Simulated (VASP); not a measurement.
# CsHS (I4/m) in VASP: further runs

Runs on CsHS. Level: PBE. Tasks: single point, relaxation of cell and atoms.

All numbers are computed with VASP 6.6.1; they aren't measurements. Logs are shortened: lines on timing, memory, paths and dates and some standing lists are left out, and cuts for length are marked.

### 1 The cell of the first run

It takes space group I4/m (No. 87, tetragonal). The conventional cell has a = 8.397 Å, b = 8.397 Å, c = 9.293 Å, α = 90.00°, β = 90.00°, γ = 90.00°. Within 4.3 Å of Cs (site symmetry -4) lie 4 H at 3.28 Å and 8 S at 3.72 to 3.83 Å and 4 Cs at 4.20 Å. Cs (site symmetry 4) has 4 H at 3.29 Å and 8 S at 3.72 to 3.83 Å and 5 Cs at 4.20 to 4.28 Å within 4.3 Å. H (site symmetry m) has 1 S at 1.37 Å within 1.8 Å. S (site symmetry m) has 1 H at 1.37 Å within 1.8 Å.

### 2 Single point, PBE

INCAR

```
SYSTEM = CsHS
ALGO     = Normal         ! electronic algorithm
EDIFF    = 1E-7           ! SCF threshold, eV
ENCUT    = 520            ! plane-wave cutoff, eV
GGA      = PE             ! functional
ISIF     = 2              ! what is computed and relaxed
ISMEAR   = 0              ! smearing method
LASPH    = .TRUE.         ! aspherical terms in the spheres
LCHARG   = .FALSE.        ! write CHGCAR
LREAL    = .FALSE.        ! projectors in reciprocal space
LWAVE    = .FALSE.        ! write WAVECAR
NBANDS   = 44             ! bands
NELM     = 100            ! most SCF steps
PREC     = Accurate       ! precision mode
SIGMA    = 0.02           ! smearing width, eV
```

KPOINTS

```
k-points
0
G
  4 4 4
  0 0 0
```

POSCAR

```
CsHS
1.0
   -4.1987177838      4.1987177838      4.6464661728
    4.1987177838     -4.1987177838      4.6464661728
    4.1987177838      4.1987177838     -4.6464661728
Cs H S
4 4 4
Direct
    0.2500000000      0.7500000000      0.5000000000
    0.2695425703      0.2695425703      0.0000000000
    0.7304574297      0.7304574297      0.0000000000
    0.7500000000      0.2500000000      0.5000000000
    0.0872068469      0.2388184893      0.3260253362
    0.2388184893      0.9127931531      0.1516116424
    0.7611815107      0.0872068469      0.8483883576
    0.9127931531      0.7611815107      0.6739746638
    0.2380906459      0.7501412251      0.9882318710
    0.2498587749      0.2380906459      0.4879494208
    0.7501412251      0.7619093541      0.5120505792
    0.7619093541      0.2498587749      0.0117681290
```

Potentials or basis: VASP PAW PBE potentials, release 64 (Cs_sv, H, S).

Launch:

```
$ cat potpaw_PBE.64/Cs_sv/POTCAR potpaw_PBE.64/H/POTCAR potpaw_PBE.64/S/POTCAR > POTCAR
$ mpirun -np 1 vasp_std > vasp.out
```

OUTCAR:

```text
SYSTEM = CsHS
   EDIFF = 1E-7
   ENCUT = 520
   GGA = PE
   ISIF = 2
   ISMEAR = 0
   LASPH = .TRUE.
   LREAL = .FALSE.
   NELM = 100
   PREC = Accurate

 ion  position               nearest neighbor table
   1  0.250  0.750  0.500-
   2  0.270  0.270  0.000-
   3  0.730  0.730  0.000-
   4  0.750  0.250  0.500-
   5  0.087  0.239  0.326-  10 1.37
   6  0.239  0.913  0.152-   9 1.37
   7  0.761  0.087  0.848-  12 1.37
   8  0.913  0.761  0.674-  11 1.37
   9  0.238  0.750  0.988-   6 1.37
  10  0.250  0.238  0.488-   5 1.37
  11  0.750  0.762  0.512-   8 1.37
  12  0.762  0.250  0.012-   7 1.37

  LATTYP: Found a body centered tetragonal cell.
 ALAT       =     8.3974355676
 C/A-ratio  =     1.1066393152

  Lattice vectors:

 A1 = (  -4.1987177838,   4.1987177838,   4.6464661728)
 A2 = (   4.1987177838,  -4.1987177838,   4.6464661728)
 A3 = (   4.1987177838,   4.1987177838,  -4.6464661728)

Analysis of symmetry for initial positions (statically):
=====================================================================
 Subroutine PRICEL returns:
 Original cell was already a primitive cell.

 Routine SETGRP: Setting up the symmetry group for a
 body centered tetragonal supercell.

 Subroutine GETGRP returns: Found  8 space group operations
 (whereof  8 operations were pure point group operations)
 out of a pool of 16 trial point group operations.

The static configuration has the point symmetry C_4h.

Analysis of symmetry for dynamics (positions and initial velocities):
=====================================================================
 Subroutine PRICEL returns:
 Original cell was already a primitive cell.

 Routine SETGRP: Setting up the symmetry group for a
 body centered tetragonal supercell.

 Subroutine GETGRP returns: Found  8 space group operations
 (whereof  8 operations were pure point group operations)
 out of a pool of 16 trial point group operations.

The dynamic configuration has the point symmetry C_4h.

 Subroutine INISYM returns: Found  8 space group operations
 (whereof  8 operations are pure point group operations),
 and found     1 'primitive' translations

----------------------------------------------------------------------------------------

                                     Primitive cell

  volume of cell :     327.6545

  direct lattice vectors                    reciprocal lattice vectors
    -4.198717784  4.198717784  4.646466173     0.000000000  0.119083974  0.107608660
     4.198717784 -4.198717784  4.646466173     0.119083974  0.000000000  0.107608660
     4.198717784  4.198717784 -4.646466173     0.119083974  0.119083974  0.000000000

  length of vectors
     7.539768561  7.539768561  7.539768561     0.160501142  0.160501142  0.168410171

  position of ions in fractional coordinates (direct lattice)
     0.250000000  0.750000000  0.500000000
     0.269542570  0.269542570  0.000000000
     0.730457430  0.730457430  0.000000000
     0.750000000  0.250000000  0.500000000
     0.087206847  0.238818489  0.326025336
     0.238818489  0.912793153  0.151611642
     0.761181511  0.087206847  0.848388358
     0.912793153  0.761181511  0.673974664
     0.238090646  0.750141225  0.988231871
     0.249858775  0.238090646  0.487949421
     0.750141225  0.761909354  0.512050579
     0.761909354  0.249858775  0.011768129

  ion indices of the primitive-cell ions
   primitive index   ion index
                 1           1
                 2           2
                 3           3
                 4           4
                 5           5
                 6           6
                 7           7
                 8           8
                 9           9
                10          10
                11          11
                12          12

----------------------------------------------------------------------------------------

 KPOINTS: k-points

Automatic generation of k-mesh.
 Grid dimensions read from file:
 generate k-points for:    4    4    4

 Generating k-lattice:

  Cartesian coordinates                     Fractional coordinates (reciprocal lattice)
     0.000000000  0.029770994  0.026902165     0.250000000  0.000000000  0.000000000
     0.029770994  0.000000000  0.026902165     0.000000000  0.250000000  0.000000000
     0.029770994  0.029770994  0.000000000     0.000000000  0.000000000  0.250000000

  Length of vectors
     0.040125286  0.040125286  0.042102543

  Shift w.r.t. Gamma in fractional coordinates (k-lattice)
     0.000000000  0.000000000  0.000000000

 Subroutine IBZKPT returns following result:
 ===========================================

 Found     14 irreducible k-points:

 Following reciprocal coordinates:
            Coordinates               Weight
  0.000000  0.000000  0.000000      1.000000
  0.250000  0.000000  0.000000      8.000000
  0.500000  0.000000  0.000000      4.000000
  0.250000  0.250000  0.000000      8.000000
  0.500000  0.250000  0.000000      8.000000
 -0.250000  0.500000  0.000000      8.000000
 -0.250000  0.250000  0.000000      4.000000
  0.500000  0.500000  0.000000      2.000000
  0.250000  0.250000  0.250000      2.000000
 -0.250000  0.250000  0.250000      4.000000
  0.500000  0.500000  0.250000      4.000000
 -0.250000  0.500000  0.250000      8.000000
 -0.250000 -0.250000  0.250000      2.000000
  0.500000  0.500000  0.500000      1.000000
   k-points           NKPTS =     14   k-points in BZ     NKDIM =     14   number of bands    NBANDS=     44
   number of dos      NEDOS =    301   number of ions     NIONS =     12
   total plane-waves  NPLWV = 175616
   dimension x,y,z NGX =    56 NGY =   56 NGZ =   56
   dimension x,y,z NGXF=   112 NGYF=  112 NGZF=  112
   ions per type =               4   4   4
   NGX,Y,Z   is equivalent  to a cutoff of  12.35, 12.35, 12.35 a.u.
   NGXF,Y,Z  is equivalent  to a cutoff of  24.70, 24.70, 24.70 a.u.
 SYSTEM =  CsHS
   PREC   = accura    normal or accurate (medium, high low for compatibility)
   ISTART =      0    job   : 0-new  1-cont  2-samecut
   ICHARG =      2    charge: 1-file 2-atom 10-const
   ISPIN  =      1    spin polarized calculation?
   LNONCOLLINEAR =      F non collinear calculations
   LSORBIT =      F    spin-orbit coupling
   LASPH  =      T    aspherical Exc in radial PAW
   ENCUT  =  520.0 eV  38.22 Ry    6.18 a.u.  14.02 14.02 14.02*2*pi/ulx,y,z
   NELM   =    100;   NELMIN=  2; NELMDL= -5     # of ELM steps
   EDIFF  = 0.1E-06   stopping-criterion for ELM
   LREAL  =      F    real-space projection
   EDIFFG = 0.1E-05   stopping-criterion for IOM
   NSW    =      0    number of steps for IOM
   IBRION =     -1    ionic relax: 0-MD 1-quasi-New 2-CG
   NFREE  =      0    steps in history (QN), initial steepest desc. (CG)
   ISIF   =      2    stress and relaxation
   ISYM   =      2    0-nonsym 1-usesym 2-fastsym
   POTIM  = 0.5000    time-step for ionic-motion
   TEBEG  =    0.0;   TEEND  =   0.0 temperature during run
   PSTRESS=    0.0 pullay stress
   NELECT =      64.0000    total number of electrons
   NUPDOWN=      -1.0000    fix difference up-down
   EMIN   =  10.00;   EMAX   =-10.00  energy-range for DOS
   EFERMI =   0.00;   METHOD = LEGACY
   ISMEAR =     0;   SIGMA  =   0.02  broadening in eV -4-tet -1-fermi 0-gaus
   EFERMI_NEDOS =   21; number of points for ismear=-14 and -15
   IALGO  =     38    algorithm
   IMIX   =      4    mixing-type and parameters
     AMIX     =   0.40;   BMIX     =  1.00
     AMIX_MAG =   1.60;   BMIX_MAG =  1.00
  volume/ion in A,a.u.               =      27.30       184.26
  Fermi-wavevector in a.u.,A,eV,Ry     =   0.949867  1.794988 12.275819  0.902247
  Thomas-Fermi vector in A             =   2.078190
   LORBIT       =      0    0 simple, 1 ext, 2 COOP (PROOUT), +10 PAW based schemes
   GGA     = PE    functional components
   LHFCALC =     F    Hartree Fock is set to
   AEXX    =    0.0000 exact exchange contribution
   IVDW    =     0    specifies the selected vdW correction
   LEPSILON=     F    determine dielectric tensor
   LRPA    =     F    only Hartree local field effects (RPA)
 non-spin polarized calculation
 Gauss-broadening in eV      SIGMA  =   0.02
  energy-cutoff  :      520.00
  volume of cell :      327.65
 maximum number of plane-waves:      8842
   NGX = 29   NGY = 29   NGZ = 29

 number of electron      63.9999992 magnetization

 Free energy of the ion-electron system (eV)
  ---------------------------------------------------
  ext. energy  EPLUGINS =         0.00000000
  ---------------------------------------------------
  free energy    TOTEN  =       -42.88585867 eV

  energy without entropy =      -42.88585867  energy(sigma->0) =      -42.88585867

 E-fermi :   0.5879     XC(G=0):  -7.9283

 val. band max:        0.5031974010   @ k =   0.0000   0.0000   0.0000
 cond. band min:       3.9500134282   @ k =   0.0000   0.0000   0.0000
 fundamental gap:      3.4468160272
 Fermi energy:         0.5878696490

 k-point     1 :       0.0000    0.0000    0.0000
  band No.  band energies     occupation
      1     -20.2484      2.00000
      2     -20.1722      2.00000
      3     -20.1565      2.00000
      4     -20.1304      2.00000
      5     -10.9958      2.00000
      6     -10.7896      2.00000
[... 36 lines left out ...]
     43       6.1465      0.00000
     44       7.0081      0.00000

 k-point     2 :       0.2500    0.0000    0.0000
  band No.  band energies     occupation
      1     -20.2365      2.00000
      2     -20.1796      2.00000
      3     -20.1564      2.00000
      4     -20.1350      2.00000
      5     -11.0079      2.00000
      6     -10.8305      2.00000
[... 36 lines left out ...]
     43       6.5208      0.00000
     44       7.0067      0.00000

 k-point     3 :       0.5000    0.0000    0.0000
  band No.  band energies     occupation
      1     -20.2131      2.00000
      2     -20.2009      2.00000
      3     -20.1497      2.00000
      4     -20.1435      2.00000
      5     -11.0192      2.00000
      6     -10.8704      2.00000
[... 36 lines left out ...]
     43       6.4806      0.00000
     44       6.7274      0.00000

 k-point     4 :       0.2500    0.2500    0.0000
  band No.  band energies     occupation
      1     -20.2199      2.00000
      2     -20.1853      2.00000
      3     -20.1665      2.00000
      4     -20.1356      2.00000
      5     -11.0188      2.00000
      6     -10.8425      2.00000
[... 412 lines left out ...]
     43       6.6428      0.00000
     44       6.6941      0.00000

 k-point    13 :      -0.2500   -0.2500    0.2500
  band No.  band energies     occupation
      1     -20.2358      2.00000
      2     -20.1852      2.00000
      3     -20.1658      2.00000
      4     -20.1198      2.00000
      5     -11.0421      2.00000
      6     -10.8480      2.00000
[... 36 lines left out ...]
     43       6.6928      0.00000
     44       6.7685      0.00000

 k-point    14 :       0.5000    0.5000    0.5000
  band No.  band energies     occupation
      1     -20.2211      2.00000
      2     -20.1990      2.00000
      3     -20.1751      2.00000
      4     -20.1102      2.00000
      5     -11.0903      2.00000
      6     -10.9034      2.00000
[... 36 lines left out ...]
     43       7.2358      0.00000
     44       7.2552      0.00000

------------------------ aborting loop because EDIFF is reached ----------------------------------------

  FORCE on cell =-STRESS in cart. coord.  units (eV):
  Direction    XX          YY          ZZ          XY          YZ          ZX
  --------------------------------------------------------------------------------------
  -------------------------------------------------------------------------------------
  Total       -0.1888161     -0.1888161      0.0296234     -0.0000000      0.0000000      0.0000000
  in kB       -0.9232800     -0.9232800      0.1448535     -0.0000002      0.0000000      0.0000000
  external PRESSURE =      -0.5672355 kB  Pullay stress =       0.0000000 kB

 VOLUME and BASIS-vectors are now :
 -----------------------------------------------------------------------------
  energy-cutoff  :      520.00
  volume of cell :      327.65
      direct lattice vectors                 reciprocal lattice vectors
    -4.198717784  4.198717784  4.646466173     0.000000000  0.119083974  0.107608660
     4.198717784 -4.198717784  4.646466173     0.119083974  0.000000000  0.107608660
     4.198717784  4.198717784 -4.646466173     0.119083974  0.119083974  0.000000000

 POSITION                                       TOTAL-FORCE (eV/Angst)
 -----------------------------------------------------------------------------------
      4.19872     -0.00000      2.32323        -0.000000      0.000000     -0.000000
      0.00000      0.00000      2.50484        -0.000000      0.000000      0.000637
      0.00000      0.00000      6.78809        -0.000000      0.000000     -0.000637
     -0.00000      4.19872      2.32323        -0.000000      0.000000     -0.000000
      2.00546      0.73231      0.00000         0.002828      0.088245     -0.000000
      3.46640     -2.19325      4.64647        -0.088245      0.002828      0.000000
      0.73231      6.39197      0.00000         0.088245     -0.002828     -0.000000
      2.19325      3.46640      4.64647        -0.002828     -0.088245      0.000000
      6.29926      1.99935      0.00000         0.083647     -0.005535      0.000000
      1.99935      2.09817      0.00000        -0.005535     -0.083647     -0.000000
      2.19937      2.10054      4.64647         0.005535      0.083647      0.000000
     -2.10054      2.19937      4.64647        -0.083647      0.005535     -0.000000
 -----------------------------------------------------------------------------------
    total drift:                                0.000000      0.000000     -0.000000

  FREE ENERGIE OF THE ION-ELECTRON SYSTEM (eV)
  ---------------------------------------------------
  free  energy   TOTEN  =       -42.8858586706 eV

  energy  without entropy=      -42.8858586706  energy(sigma->0) =      -42.88585867
```

It took 2.2 min on 1 thread of Intel Xeon 6975P-C (Granite Rapids), shared host; peak memory 0.51 GiB.

What came out:

- Free energy: -42.8859 eV
- Pressure: -0.1 GPa
- Largest force: 0.088 eV/Å
- Band gap on the k mesh: 3.45 eV

Forces on the atoms (eV/Å):
```
Cs   0.000  0.000  0.000
Cs   0.000  0.000  0.001
Cs   0.000  0.000 -0.001
Cs   0.000  0.000  0.000
H    0.003  0.088  0.000
H   -0.088  0.003  0.000
H    0.088 -0.003  0.000
H   -0.003 -0.088  0.000
S    0.084 -0.006  0.000
S   -0.006 -0.084  0.000
S    0.006  0.084  0.000
S   -0.084  0.006  0.000
```

Stress tensor (GPa, compression positive):
```
-0.09  0.00  0.00
 0.00 -0.09  0.00
 0.00  0.00  0.01
```

Levels at points of the mesh, in eV from the valence-band top:
```csv
k point,band 29,band 30,band 31,band 32,band 33,band 34,band 35,band 36
"(0.00, 0.00, 0.00)",-0.18,-0.17,-0.11,0.00,3.45,3.52,3.79,4.10
"(0.50, 0.00, 0.00)",-0.34,-0.32,-0.30,-0.27,4.37,4.38,4.68,4.73
"(0.50, 0.50, 0.00)",-0.50,-0.47,-0.20,-0.19,4.81,4.84,5.09,5.15
"(0.50, 0.50, 0.50)",-0.49,-0.49,-0.34,-0.34,4.66,4.83,4.93,5.06
```

Caveat: spin-orbit coupling is left out, which moves the levels of the heavy elements. A k mesh can miss the band edges.

[end of part 1 of 2]
